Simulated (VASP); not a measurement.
# Be3Te4 (P6mm) in VASP: single point with PBE

Aim: the single point of Be3Te4 with PBE.

Program: VASP 6.6.1. These are calculated values, not measurements. Logs are shortened: lines on timing, memory, paths and dates and some standing lists are left out, and cuts for length are marked.

## Step 1: The cell of the first run

Symmetry: P6mm, No. 183, hexagonal system. Conventional cell: a = 6.224 Å, b = 6.224 Å, c = 4.817 Å, α = 90.00°, β = 90.00°, γ = 120.00°. Be (site symmetry 2mm) has 4 Te at 2.41 to 3.11 Å and 4 Be at 3.11 Å within 3.2 Å. Within 3.2 Å of Te (site symmetry 2mm) lie 2 Be at 2.41 Å and 4 Te at 3.11 Å. Within 4.1 Å of Te (site symmetry 6mm) lie 6 Be at 3.11 Å and 12 Te at 3.91 to 3.96 Å.

The cell was generated, and may not be a known phase.

## Step 2: Single point, PBE

Contents of INCAR:

```
SYSTEM = Be3Te4
PREC     = Accurate       ! precision mode
ENCUT    = 600            ! plane-wave cutoff, eV
EDIFF    = 1E-6           ! SCF threshold, eV
ISMEAR   = 0              ! smearing method
SIGMA    = 0.2            ! smearing width, eV
LREAL    = .FALSE.        ! projectors in reciprocal space
LASPH    = .TRUE.         ! aspherical terms in the spheres
NELM     = 120            ! most SCF steps
ALGO     = Normal         ! electronic algorithm
ISIF     = 2              ! what is computed and relaxed
LWAVE    = .FALSE.        ! write WAVECAR
LCHARG   = .FALSE.        ! write CHGCAR
GGA      = PE             ! functional
NBANDS   = 24             ! bands
GGA_COMPAT= .FALSE.
```

Contents of KPOINTS:

```
Automatic mesh
0
G
  3 3 3
  0 0 0
```

Contents of POSCAR:

```
Be3Te4
1.0
    6.2236692301      0.0000000000      0.0000000000
   -3.1118346150      5.3898556580      0.0000000000
    0.0000000000      0.0000000000      4.8174099521
Be Te
3 4
Direct
    0.5000000000      0.0000000000      0.8139618262
    0.0000000000      0.5000000000      0.8139618262
    0.5000000000      0.5000000000      0.8139618262
    0.5000000000      0.0000000000      0.3143373952
    0.0000000000      0.5000000000      0.3143373952
    0.5000000000      0.5000000000      0.3143373952
    0.0000000000      0.0000000000     -0.1764322344
```

Potentials or basis: VASP PAW PBE potentials, release 64 (Be, Te).

Launch:

```sh
> cat potpaw_PBE.64/Be/POTCAR potpaw_PBE.64/Te/POTCAR > POTCAR
> mpirun -np 1 vasp_std > vasp.out
```

OUTCAR:

```text
SYSTEM = Be3Te4
   PREC = Accurate
   ENCUT = 600
   EDIFF = 1E-6
   ISMEAR = 0
   LREAL = .FALSE.
   LASPH = .TRUE.
   NELM = 120
   ISIF = 2
   GGA = PE

 ion  position               nearest neighbor table
   1  0.500  0.000  0.814-   4 2.41   4 2.41
   2  0.000  0.500  0.814-   5 2.41   5 2.41
   3  0.500  0.500  0.814-   6 2.41   6 2.41
   4  0.500  0.000  0.314-   1 2.41   1 2.41   6 3.11   6 3.11   5 3.11   5 3.11
   5  0.000  0.500  0.314-   2 2.41   2 2.41   6 3.11   6 3.11   4 3.11   4 3.11
   6  0.500  0.500  0.314-   3 2.41   3 2.41   4 3.11   4 3.11   5 3.11   5 3.11
   7  0.000  0.000  0.824-

  LATTYP: Found a hexagonal cell.
 ALAT       =     6.2236692301
 C/A-ratio  =     0.7740465912

  Lattice vectors:

 A1 = (   6.2236692301,   0.0000000000,   0.0000000000)
 A2 = (  -3.1118346150,   5.3898556580,   0.0000000000)
 A3 = (   0.0000000000,   0.0000000000,   4.8174099521)

Analysis of symmetry for initial positions (statically):
=====================================================================
 Subroutine PRICEL returns:
 Original cell was already a primitive cell.

 Routine SETGRP: Setting up the symmetry group for a
 hexagonal supercell.

 Subroutine GETGRP returns: Found 12 space group operations
 (whereof 12 operations were pure point group operations)
 out of a pool of 24 trial point group operations.

The static configuration has the point symmetry C_6v.

Analysis of symmetry for dynamics (positions and initial velocities):
=====================================================================
 Subroutine PRICEL returns:
 Original cell was already a primitive cell.

 Routine SETGRP: Setting up the symmetry group for a
 hexagonal supercell.

 Subroutine GETGRP returns: Found 12 space group operations
 (whereof 12 operations were pure point group operations)
 out of a pool of 24 trial point group operations.

The dynamic configuration has the point symmetry C_6v.

 Subroutine INISYM returns: Found 12 space group operations
 (whereof 12 operations are pure point group operations),
 and found     1 'primitive' translations

----------------------------------------------------------------------------------------

                                     Primitive cell

  volume of cell :     161.5985

  direct lattice vectors                    reciprocal lattice vectors
     6.223669230  0.000000000  0.000000000     0.160676920  0.092766863  0.000000000
    -3.111834615  5.389855658  0.000000000     0.000000000  0.185533725  0.000000000
     0.000000000  0.000000000  4.817409952     0.000000000  0.000000000  0.207580424

  length of vectors
     6.223669230  6.223669230  4.817409952     0.185533725  0.185533725  0.207580424

  position of ions in fractional coordinates (direct lattice)
     0.500000000  0.000000000  0.813961826
     1.000000000  0.500000000  0.813961826
     0.500000000  0.500000000  0.813961826
     0.500000000  0.000000000  0.314337395
     1.000000000  0.500000000  0.314337395
     0.500000000  0.500000000  0.314337395
     0.000000000  0.000000000  0.823567766

  ion indices of the primitive-cell ions
   primitive index   ion index
                 1           1
                 2           2
                 3           3
                 4           4
                 5           5
                 6           6
                 7           7

----------------------------------------------------------------------------------------

 KPOINTS: Automatic mesh

Automatic generation of k-mesh.
 Grid dimensions read from file:
 generate k-points for:    3    3    3

 Generating k-lattice:

  Cartesian coordinates                     Fractional coordinates (reciprocal lattice)
     0.053558973  0.030922288  0.000000000     0.333333333  0.000000000  0.000000000
     0.000000000  0.061844575  0.000000000     0.000000000  0.333333333  0.000000000
     0.000000000  0.000000000  0.069193475     0.000000000  0.000000000  0.333333333

  Length of vectors
     0.061844575  0.061844575  0.069193475

  Shift w.r.t. Gamma in fractional coordinates (k-lattice)
     0.000000000  0.000000000  0.000000000

 Subroutine IBZKPT returns following result:
 ===========================================

 Found      6 irreducible k-points:

 Following reciprocal coordinates:
            Coordinates               Weight
  0.000000  0.000000  0.000000      1.000000
  0.333333 -0.000000  0.000000      6.000000
  0.333333  0.333333  0.000000      2.000000
  0.000000  0.000000  0.333333      2.000000
  0.333333 -0.000000  0.333333     12.000000
  0.333333  0.333333  0.333333      4.000000
   k-points           NKPTS =      6   k-points in BZ     NKDIM =      6   number of bands    NBANDS=     24
   number of dos      NEDOS =    301   number of ions     NIONS =      7
   total plane-waves  NPLWV = 100000
   dimension x,y,z NGX =    50 NGY =   50 NGZ =   40
   dimension x,y,z NGXF=   100 NGYF=  100 NGZF=   80
   ions per type =               3   4
   NGX,Y,Z   is equivalent  to a cutoff of  13.36, 13.36, 13.80 a.u.
   NGXF,Y,Z  is equivalent  to a cutoff of  26.71, 26.71, 27.61 a.u.
 SYSTEM =  Be3Te4
   PREC   = accura    normal or accurate (medium, high low for compatibility)
   ISTART =      0    job   : 0-new  1-cont  2-samecut
   ICHARG =      2    charge: 1-file 2-atom 10-const
   ISPIN  =      1    spin polarized calculation?
   LNONCOLLINEAR =      F non collinear calculations
   LSORBIT =      F    spin-orbit coupling
   LASPH  =      T    aspherical Exc in radial PAW
   ENCUT  =  600.0 eV  44.10 Ry    6.64 a.u.  12.43 12.43  9.62*2*pi/ulx,y,z
   NELM   =    120;   NELMIN=  2; NELMDL= -5     # of ELM steps
   EDIFF  = 0.1E-05   stopping-criterion for ELM
   LREAL  =      F    real-space projection
   EDIFFG = 0.1E-04   stopping-criterion for IOM
   NSW    =      0    number of steps for IOM
   IBRION =     -1    ionic relax: 0-MD 1-quasi-New 2-CG
   NFREE  =      0    steps in history (QN), initial steepest desc. (CG)
   ISIF   =      2    stress and relaxation
   ISYM   =      2    0-nonsym 1-usesym 2-fastsym
   POTIM  = 0.5000    time-step for ionic-motion
   TEBEG  =    0.0;   TEEND  =   0.0 temperature during run
   PSTRESS=    0.0 pullay stress
   NELECT =      30.0000    total number of electrons
   NUPDOWN=      -1.0000    fix difference up-down
   EMIN   =  10.00;   EMAX   =-10.00  energy-range for DOS
   EFERMI =   0.00;   METHOD = LEGACY
   ISMEAR =     0;   SIGMA  =   0.20  broadening in eV -4-tet -1-fermi 0-gaus
   EFERMI_NEDOS =   21; number of points for ismear=-14 and -15
   IALGO  =     38    algorithm
   IMIX   =      4    mixing-type and parameters
     AMIX     =   0.40;   BMIX     =  1.00
     AMIX_MAG =   1.60;   BMIX_MAG =  1.00
  volume/ion in A,a.u.               =      23.09       155.79
  Fermi-wavevector in a.u.,A,eV,Ry     =   0.933905  1.764825 11.866717  0.872179
  Thomas-Fermi vector in A             =   2.060655
   LORBIT       =      0    0 simple, 1 ext, 2 COOP (PROOUT), +10 PAW based schemes
   GGA     = PE    functional components
   LHFCALC =     F    Hartree Fock is set to
   AEXX    =    0.0000 exact exchange contribution
   IVDW    =     0    specifies the selected vdW correction
   LEPSILON=     F    determine dielectric tensor
   LRPA    =     F    only Hartree local field effects (RPA)
 non-spin polarized calculation
 Gauss-broadening in eV      SIGMA  =   0.20
  energy-cutoff  :      600.00
  volume of cell :      161.60
 maximum number of plane-waves:      5412
 NGX is ok and might be reduce to    50

 number of electron      30.0000000 magnetization

 Free energy of the ion-electron system (eV)
  ---------------------------------------------------
  ext. energy  EPLUGINS =         0.00000000
  ---------------------------------------------------
  free energy    TOTEN  =       -19.37795384 eV

  energy without entropy =      -19.30883921  energy(sigma->0) =      -19.34339653

 E-fermi :   6.0571     XC(G=0):  -9.4582

 val. band max:        6.0290343125   @ k =   0.3333   0.3333   0.3333
 cond. band min:       6.2099473008   @ k =   0.3333   0.3333   0.0000
 fundamental gap:      0.1809129883
 Fermi energy:         6.0570572543

 k-point     1 :       0.0000    0.0000    0.0000
  band No.  band energies     occupation
      1      -7.4957      2.00000
      2      -4.5021      2.00000
      3      -4.5021      2.00000
      4      -4.0765      2.00000
      5      -0.5504      2.00000
      6       0.6035      2.00000
[... 16 lines left out ...]
     23      10.7243      0.00000
     24      10.7243      0.00000

 k-point     2 :       0.3333   -0.0000    0.0000
  band No.  band energies     occupation
      1      -7.0605      2.00000
      2      -5.5840      2.00000
      3      -4.6022      2.00000
      4      -4.1699      2.00000
      5       0.6904      2.00000
      6       0.9908      2.00000
[... 16 lines left out ...]
     23      10.8082      0.00000
     24      11.4329      0.00000

 k-point     3 :       0.3333    0.3333    0.0000
  band No.  band energies     occupation
      1      -6.3658      2.00000
      2      -6.3658      2.00000
      3      -5.1088      2.00000
      4      -3.8637      2.00000
      5       1.5613      2.00000
      6       1.5613      2.00000
[... 16 lines left out ...]
     23      11.7697      0.00000
     24      11.7730      0.00000

 k-point     4 :       0.0000    0.0000    0.3333
  band No.  band energies     occupation
      1      -7.3275      2.00000
      2      -4.4509      2.00000
      3      -4.4509      2.00000
      4      -4.3571      2.00000
      5      -0.2918      2.00000
      6      -0.0753      2.00000
[... 16 lines left out ...]
     23      11.3472      0.00000
     24      11.5134      0.00000

 k-point     5 :       0.3333   -0.0000    0.3333
  band No.  band energies     occupation
      1      -6.9178      2.00000
      2      -5.4587      2.00000
      3      -4.5350      2.00000
      4      -4.3015      2.00000
      5      -0.3038      2.00000
      6       0.8190      2.00000
[... 16 lines left out ...]
     23      10.8046      0.00000
     24      11.0567      0.00000

 k-point     6 :       0.3333    0.3333    0.3333
  band No.  band energies     occupation
      1      -6.2632      2.00000
      2      -6.2632      2.00000
      3      -4.8140      2.00000
      4      -4.1214      2.00000
      5       0.0112      2.00000
      6       0.0112      2.00000
[... 16 lines left out ...]
     23      10.1649      0.00000
     24      10.2875      0.00000

------------------------ aborting loop because EDIFF is reached ----------------------------------------

  FORCE on cell =-STRESS in cart. coord.  units (eV):
  Direction    XX          YY          ZZ          XY          YZ          ZX
  --------------------------------------------------------------------------------------
  -------------------------------------------------------------------------------------
  Total        0.0071329      0.0071329      0.2482750      0.0000000      0.0000000      0.0000000
  in kB        0.0707193      0.0707193      2.4615366      0.0000000      0.0000000      0.0000000
  external PRESSURE =       0.8676584 kB  Pullay stress =       0.0000000 kB

 VOLUME and BASIS-vectors are now :
 -----------------------------------------------------------------------------
  energy-cutoff  :      600.00
  volume of cell :      161.60
      direct lattice vectors                 reciprocal lattice vectors
     6.223669230  0.000000000  0.000000000     0.160676920  0.092766863  0.000000000
    -3.111834615  5.389855658  0.000000000     0.000000000  0.185533725  0.000000000
     0.000000000  0.000000000  4.817409952     0.000000000  0.000000000  0.207580424

 POSITION                                       TOTAL-FORCE (eV/Angst)
 -----------------------------------------------------------------------------------
      3.11183      0.00000      3.92119         0.000000     -0.000000      0.000822
     -1.55592      2.69493      3.92119         0.000000     -0.000000      0.000822
      1.55592      2.69493      3.92119        -0.000000     -0.000000      0.000822
      3.11183      0.00000      1.51429         0.000000      0.000000      0.003109
     -1.55592      2.69493      1.51429         0.000000      0.000000      0.003109
      1.55592      2.69493      1.51429        -0.000000      0.000000      0.003109
      0.00000      0.00000      3.96746        -0.000000      0.000000     -0.011791
 -----------------------------------------------------------------------------------
    total drift:                               -0.000000     -0.000000     -0.000086

  FREE ENERGIE OF THE ION-ELECTRON SYSTEM (eV)
  ---------------------------------------------------
  free  energy   TOTEN  =       -19.3779538393 eV

  energy  without entropy=      -19.3088392129  energy(sigma->0) =      -19.34339653
```

It used 42 s of CPU time on 1 thread of Intel Xeon 8481C, with other jobs on the host.

What came out:

```yaml
Free_energy: -19.3780 eV
Pressure: 0.1 GPa
Largest_force: 0.012 eV/Å
Band_gap_on_the_k_mesh: zero (bands 15 and 16 overlap by 0.97 eV)
```

Forces in eV/Å, atoms in the order of the input:
```
Be   0.000  0.000  0.001
Be   0.000  0.000  0.001
Be   0.000  0.000  0.001
Te   0.000  0.000  0.003
Te   0.000  0.000  0.003
Te   0.000  0.000  0.003
Te   0.000  0.000 -0.012
```

Stress tensor (GPa, compression positive):
```
0.01 0.00 0.00
0.00 0.01 0.00
0.00 0.00 0.25
```

Levels at points of the mesh, in eV from the Fermi level:
| k point | band 11 | band 12 | band 13 | band 14 | band 15 | band 16 | band 17 | band 18 | band 19 | band 20 |
| --- | --- | --- | --- | --- | --- | --- | --- | --- | --- | --- |
| (0.00, 0.00, 0.00) | -2.17 | -1.08 | -1.08 | -0.24 | 0.30 | 1.07 | 1.07 | 1.39 | 2.50 | 2.50 |

Caveat: the k points lie up to 0.43 Å⁻¹ apart, too coarse for converged energies and pressures of a metal; spin-orbit coupling is left out, which moves the levels of the heavy elements.

The gap in the log of VASP goes by the Fermi energy; the results here count the filled bands.